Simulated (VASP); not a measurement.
# SiC (Cc) in VASP: single point with LDA

Aim: the single point of SiC with LDA.

All numbers are computed with VASP 6.6.1; they aren't measurements. Logs are shortened: lines on timing, memory, paths and dates and some standing lists are left out, and cuts for length are marked.

**1. The cell of the first run**

The typed cell holds 8 atoms: a = 3.094 Å, b = 3.094 Å, c = 10.129 Å, α = 90.00°, β = 90.00°, γ = 120.00°.

**2. Single point, LDA**

INCAR

```
PREC     = Accurate       # precision mode
ENCUT    = 600            # plane-wave cutoff, eV
EDIFF    = 1E-6           # SCF threshold, eV
ISMEAR   = -1             # smearing method
SIGMA    = 0.01           # smearing width, eV
LREAL    = F              # projectors in reciprocal space
LASPH    = T              # aspherical terms in the spheres
NELM     = 120            # most SCF steps
ALGO     = Normal         # electronic algorithm
ISIF     = 2              # what is computed and relaxed
LWAVE    = F              # write WAVECAR
LCHARG   = F              # write CHGCAR
GGA      = CA             # functional
NBANDS   = 26             # bands
GGA_COMPAT= F
```

KPOINTS

```
Automatic mesh
0
Gamma
  10 10 3
```

POSCAR

```
SiC
1.0
    3.0939615128      0.0000000290      0.0000000000
   -1.5469807815      2.6794492539      0.0000000000
    0.0000000000      0.0000000000     10.1287833594
Si C
4 4
Direct
    0.6691120067      0.3314694782      0.9375825938
    0.3314694786      0.6691120067      0.4375825938
    0.0019461712     -0.0027057152      0.6875852558
   -0.0027057152      0.0019461712      0.1875852558
    0.6703048491      0.3291224066      0.7501249660
    0.3291224070      0.6703048491      0.2501249660
   -0.0003494082      0.0011002125      0.5007061845
    0.0011002125     -0.0003494082      0.0007061845
```

Potentials or basis: VASP PAW LDA potentials, release 64 (Si, C).

The run is started by

```
$ cat potpaw_LDA.64/Si/POTCAR potpaw_LDA.64/C/POTCAR > POTCAR
$ mpirun -np 1 vasp_std > vasp.out
```

OUTCAR:

```text
PREC = Accurate
   ENCUT = 600
   EDIFF = 1E-6
   ISMEAR = -1
   LREAL = F
   LASPH = T
   NELM = 120
   ISIF = 2
   GGA = CA

 ion  position               nearest neighbor table
   1  0.669  0.331  0.938-   8 1.89   5 1.90   8 1.90   8 1.90   4 3.09   3 3.10   3 3.10   3 3.10
                             4 3.10   4 3.11
   2  0.331  0.669  0.438-   7 1.89   6 1.90   7 1.90   7 1.90   3 3.09   4 3.10   4 3.10   4 3.10
                             3 3.10   3 3.11
   3  0.002  0.997  0.688-   5 1.89   7 1.89   5 1.90   5 1.90   2 3.09   1 3.10   1 3.10   1 3.10
                             2 3.10   2 3.11
   4  0.997  0.002  0.188-   6 1.89   8 1.89   6 1.90   6 1.90   1 3.09   2 3.10   2 3.10   2 3.10
                             1 3.10   1 3.11
   5  0.670  0.329  0.750-   3 1.89   1 1.90   3 1.90   3 1.90
   6  0.329  0.670  0.250-   4 1.89   2 1.90   4 1.90   4 1.90
   7  1.000  0.001  0.501-   2 1.89   3 1.89   2 1.90   2 1.90
   8  0.001  1.000  0.001-   1 1.89   4 1.89   1 1.90   1 1.90

  LATTYP: Found a hexagonal cell.
 ALAT       =     3.0939615128
 C/A-ratio  =     3.2737263594

  Lattice vectors:

 A1 = (   3.0939615128,   0.0000000290,   0.0000000000)
 A2 = (  -1.5469807815,   2.6794492539,   0.0000000000)
 A3 = (   0.0000000000,   0.0000000000,  10.1287833594)

Analysis of symmetry for initial positions (statically):
=====================================================================
 Subroutine PRICEL returns:
 Original cell was already a primitive cell.

 Routine SETGRP: Setting up the symmetry group for a
 hexagonal supercell.

 Subroutine GETGRP returns: Found  2 space group operations
 (whereof  1 operations were pure point group operations)
 out of a pool of 24 trial point group operations.

The static configuration has the point symmetry C_1 .
 The point group associated with its full space group is C_1h.

Analysis of symmetry for dynamics (positions and initial velocities):
=====================================================================
 Subroutine PRICEL returns:
 Original cell was already a primitive cell.

 Routine SETGRP: Setting up the symmetry group for a
 hexagonal supercell.

 Subroutine GETGRP returns: Found  2 space group operations
 (whereof  1 operations were pure point group operations)
 out of a pool of 24 trial point group operations.

The dynamic configuration has the point symmetry C_1 .
 The point group associated with its full space group is C_1h.

 Subroutine INISYM returns: Found  2 space group operations
 (whereof  1 operations are pure point group operations),
 and found     1 'primitive' translations

----------------------------------------------------------------------------------------

                                     Primitive cell

  volume of cell :      83.9688

  direct lattice vectors                    reciprocal lattice vectors
     3.093961513  0.000000029  0.000000000     0.323210224  0.186605514  0.000000000
    -1.546980782  2.679449254  0.000000000    -0.000000003  0.373211022  0.000000000
     0.000000000  0.000000000 10.128783359     0.000000000  0.000000000  0.098728541

  length of vectors
     3.093961513  3.093961513 10.128783359     0.373211022  0.373211022  0.098728541

  position of ions in fractional coordinates (direct lattice)
     0.669112007  0.331469478  0.937582594
     0.331469479  0.669112007  0.437582594
     0.001946171  0.997294285  0.687585256
     0.997294285  0.001946171  0.187585256
     0.670304849  0.329122407  0.750124966
     0.329122407  0.670304849  0.250124966
     0.999650592  0.001100212  0.500706184
     0.001100212  0.999650592  0.000706184

  ion indices of the primitive-cell ions
   primitive index   ion index
                 1           1
                 2           2
                 3           3
                 4           4
                 5           5
                 6           6
                 7           7
                 8           8

----------------------------------------------------------------------------------------

 KPOINTS: Automatic mesh

Automatic generation of k-mesh.
 Grid dimensions read from file:
 generate k-points for:   10   10    3

 Generating k-lattice:

  Cartesian coordinates                     Fractional coordinates (reciprocal lattice)
     0.032321022  0.018660551  0.000000000     0.100000000  0.000000000  0.000000000
    -0.000000000  0.037321102  0.000000000     0.000000000  0.100000000  0.000000000
     0.000000000  0.000000000  0.032909514     0.000000000  0.000000000  0.333333333

  Length of vectors
     0.037321102  0.037321102  0.032909514

  Shift w.r.t. Gamma in fractional coordinates (k-lattice)
     0.000000000  0.000000000  0.000000000

 Subroutine IBZKPT returns following result:
 ===========================================

 Found     86 irreducible k-points:

 Following reciprocal coordinates:
            Coordinates               Weight
  0.000000  0.000000  0.000000      1.000000
  0.100000 -0.000000  0.000000      4.000000
 -0.100000  0.100000  0.000000      2.000000
  0.200000 -0.000000  0.000000      4.000000
 -0.200000  0.200000  0.000000      2.000000
  0.300000  0.000000  0.000000      4.000000
[... 16 lines left out ...]
  0.200000  0.200000  0.000000      2.000000
 -0.200000  0.400000  0.000000      4.000000
 [... further k-points ...]
   k-points           NKPTS =     86   k-points in BZ     NKDIM =     86   number of bands    NBANDS=     26
   number of dos      NEDOS =    301   number of ions     NIONS =      8
   total plane-waves  NPLWV =  65856
   dimension x,y,z NGX =    28 NGY =   28 NGZ =   84
   dimension x,y,z NGXF=    56 NGYF=   56 NGZF=  168
   ions per type =               4   4
   NGX,Y,Z   is equivalent  to a cutoff of  15.05, 15.05, 13.79 a.u.
   NGXF,Y,Z  is equivalent  to a cutoff of  30.09, 30.09, 27.57 a.u.
 SYSTEM =  unknown system
   PREC   = accura    normal or accurate (medium, high low for compatibility)
   ISTART =      0    job   : 0-new  1-cont  2-samecut
   ICHARG =      2    charge: 1-file 2-atom 10-const
   ISPIN  =      1    spin polarized calculation?
   LNONCOLLINEAR =      F non collinear calculations
   LSORBIT =      F    spin-orbit coupling
   LASPH  =      T    aspherical Exc in radial PAW
   ENCUT  =  600.0 eV  44.10 Ry    6.64 a.u.   6.18  6.18 20.23*2*pi/ulx,y,z
   NELM   =    120;   NELMIN=  2; NELMDL= -5     # of ELM steps
   EDIFF  = 0.1E-05   stopping-criterion for ELM
   LREAL  =      F    real-space projection
   EDIFFG = 0.1E-04   stopping-criterion for IOM
   NSW    =      0    number of steps for IOM
   IBRION =     -1    ionic relax: 0-MD 1-quasi-New 2-CG
   NFREE  =      0    steps in history (QN), initial steepest desc. (CG)
   ISIF   =      2    stress and relaxation
   ISYM   =      2    0-nonsym 1-usesym 2-fastsym
   POTIM  = 0.5000    time-step for ionic-motion
   TEBEG  =    0.0;   TEEND  =   0.0 temperature during run
   PSTRESS=    0.0 pullay stress
   NELECT =      32.0000    total number of electrons
   NUPDOWN=      -1.0000    fix difference up-down
   EMIN   =  10.00;   EMAX   =-10.00  energy-range for DOS
   EFERMI =   0.00;   METHOD = LEGACY
   ISMEAR =    -1;   SIGMA  =   0.01  broadening in eV -4-tet -1-fermi 0-gaus
   EFERMI_NEDOS =   21; number of points for ismear=-14 and -15
   IALGO  =     38    algorithm
   IMIX   =      4    mixing-type and parameters
     AMIX     =   0.40;   BMIX     =  1.00
     AMIX_MAG =   1.60;   BMIX_MAG =  1.00
  volume/ion in A,a.u.               =      10.50        70.83
  Fermi-wavevector in a.u.,A,eV,Ry     =   1.186913  2.242940 19.167379  1.408763
  Thomas-Fermi vector in A             =   2.323076
   LORBIT       =      0    0 simple, 1 ext, 2 COOP (PROOUT), +10 PAW based schemes
   GGA     = CA    functional components
   LHFCALC =     F    Hartree Fock is set to
   AEXX    =    0.0000 exact exchange contribution
   IVDW    =     0    specifies the selected vdW correction
   LEPSILON=     F    determine dielectric tensor
   LRPA    =     F    only Hartree local field effects (RPA)
 non-spin polarized calculation
  energy-cutoff  :      600.00
  volume of cell :       83.97
 maximum number of plane-waves:      2824
 NGX is ok and might be reduce to    28

 number of electron      31.9999999 magnetization

 Free energy of the ion-electron system (eV)
  ---------------------------------------------------
  ext. energy  EPLUGINS =         0.00000000
  ---------------------------------------------------
  free energy    TOTEN  =       -66.52328656 eV

  energy without entropy =      -66.52328656  energy(sigma->0) =      -66.52328656

 E-fermi :   8.1934     XC(G=0): -11.4924

 val. band max:        7.9916859401   @ k =   0.0000   0.0000   0.0000
 cond. band min:      10.0961452236   @ k =   0.5000   0.0000   0.0000
 fundamental gap:      2.1044592835
 Fermi energy:         8.1933831458

 k-point     1 :       0.0000    0.0000    0.0000
  band No.  band energies     occupation
      1      -7.3149      2.00000
      2      -6.1456      2.00000
      3      -6.1093      2.00000
      4      -3.7423      2.00000
      5      -0.6055      2.00000
      6       3.6152      2.00000
[... 18 lines left out ...]
     25      15.1551      0.00000
     26      15.8356      0.00000

 k-point     2 :       0.1000   -0.0000    0.0000
  band No.  band energies     occupation
      1      -7.1429      2.00000
      2      -5.9791      2.00000
      3      -5.9420      2.00000
      4      -3.5963      2.00000
      5      -0.4490      2.00000
      6       3.6663      2.00000
[... 18 lines left out ...]
     25      15.3745      0.00000
     26      15.6146      0.00000

 k-point     3 :      -0.1000    0.1000    0.0000
  band No.  band energies     occupation
      1      -7.1426      2.00000
      2      -5.9789      2.00000
      3      -5.9418      2.00000
      4      -3.5963      2.00000
      5      -0.4488      2.00000
      6       3.6646      2.00000
[... 18 lines left out ...]
     25      15.3634      0.00000
     26      15.6405      0.00000

 k-point     4 :       0.2000   -0.0000    0.0000
  band No.  band energies     occupation
      1      -6.6331      2.00000
      2      -5.4883      2.00000
      3      -5.4484      2.00000
      4      -3.1776      2.00000
      5      -0.0022      2.00000
      6       3.4461      2.00000
[... 18 lines left out ...]
     25      15.8636      0.00000
     26      16.2534      0.00000
[... 496 lines left out ...]
      1      -4.0784      2.00000
      2      -3.3248      2.00000
      3      -3.1885      2.00000
      4      -2.2903      2.00000
      5      -0.1872      2.00000
      6       0.0788      2.00000
[... 18 lines left out ...]
     25      16.2397      0.00000
     26      16.8450      0.00000

 k-point    23 :       0.2000    0.2000    0.0000
  band No.  band energies     occupation
      1      -5.3316      2.00000
      2      -4.2659      2.00000
      3      -4.2144      2.00000
      4      -2.2897      2.00000
      5       0.8257      2.00000
      6       1.8048      2.00000
[... 18 lines left out ...]
     25      15.9531      0.00000
     26      16.4613      0.00000

 k-point    24 :      -0.2000    0.4000    0.0000
  band No.  band energies     occupation
      1      -5.3270      2.00000
      2      -4.2618      2.00000
      3      -4.2109      2.00000
      4      -2.2935      2.00000
      5       0.8180      2.00000
      6       1.7865      2.00000
[... 18 lines left out ...]
     25      15.9103      0.00000
     26      16.4788      0.00000

 [... further k-points ...]

------------------------ aborting loop because EDIFF is reached ----------------------------------------

  FORCE on cell =-STRESS in cart. coord.  units (eV):
  Direction    XX          YY          ZZ          XY          YZ          ZX
  --------------------------------------------------------------------------------------
  -------------------------------------------------------------------------------------
  Total       -3.7448388     -4.0508171     -3.5619376     -0.2649850     -0.0039092     -0.0022570
  in kB      -71.4539067    -77.2921678    -67.9640359     -5.0560822     -0.0745897     -0.0430644
  external PRESSURE =     -72.2367035 kB  Pullay stress =       0.0000000 kB

 VOLUME and BASIS-vectors are now :
 -----------------------------------------------------------------------------
  energy-cutoff  :      600.00
  volume of cell :       83.97
      direct lattice vectors                 reciprocal lattice vectors
     3.093961513  0.000000029  0.000000000     0.323210224  0.186605514  0.000000000
    -1.546980782  2.679449254  0.000000000    -0.000000003  0.373211022  0.000000000
     0.000000000  0.000000000 10.128783359     0.000000000  0.000000000  0.098728541

 POSITION                                       TOTAL-FORCE (eV/Angst)
 -----------------------------------------------------------------------------------
      1.55743      0.88816      9.49657        -0.093384      0.052906      0.104220
     -0.00955      1.79285      4.43218         0.092510     -0.054420      0.104220
     -1.53677      2.67220      6.96440         0.078896     -0.033106      0.105006
      3.08258      0.00521      1.90001        -0.068119      0.051773      0.105006
      1.56475      0.88187      7.59785        -0.147459      0.084599     -0.115071
     -0.01866      1.79605      2.53346         0.146995     -0.085404     -0.115071
      3.09118      0.00295      5.07154        -0.071112      0.030158     -0.094154
     -1.54304      2.67851      0.00715         0.061674     -0.046506     -0.094154
 -----------------------------------------------------------------------------------
    total drift:                                0.000013      0.000023     -0.000758

  FREE ENERGIE OF THE ION-ELECTRON SYSTEM (eV)
  ---------------------------------------------------
  free  energy   TOTEN  =       -66.5232865617 eV

  energy  without entropy=      -66.5232865617  energy(sigma->0) =      -66.52328656
```

It took 3 min on 1 thread of Intel Xeon Platinum 8259CL at 2.50GHz (Skylake/Cascade Lake), shared host; peak memory 0.31 GiB.

What came out:

| Property | Result |
| --- | --- |
| Free energy | -66.5233 eV |
| Pressure | -7.2 GPa |
| Largest force | 0.205 eV/Å |
| Band gap on the k mesh | 2.10 eV (least direct gap 3.24 eV) |

Forces in eV/Å, atoms in the order of the input:
```
Si  -0.093  0.053  0.104
Si   0.093 -0.054  0.104
Si   0.079 -0.033  0.105
Si  -0.068  0.052  0.105
C   -0.147  0.085 -0.115
C    0.147 -0.085 -0.115
C   -0.071  0.030 -0.094
C    0.062 -0.047 -0.094
```

Stress tensor (GPa, compression positive):
```
-7.15 -0.51  0.00
-0.51 -7.73 -0.01
 0.00 -0.01 -6.80
```

Caveat: the cell stands under tension. A k mesh can miss the band edges.
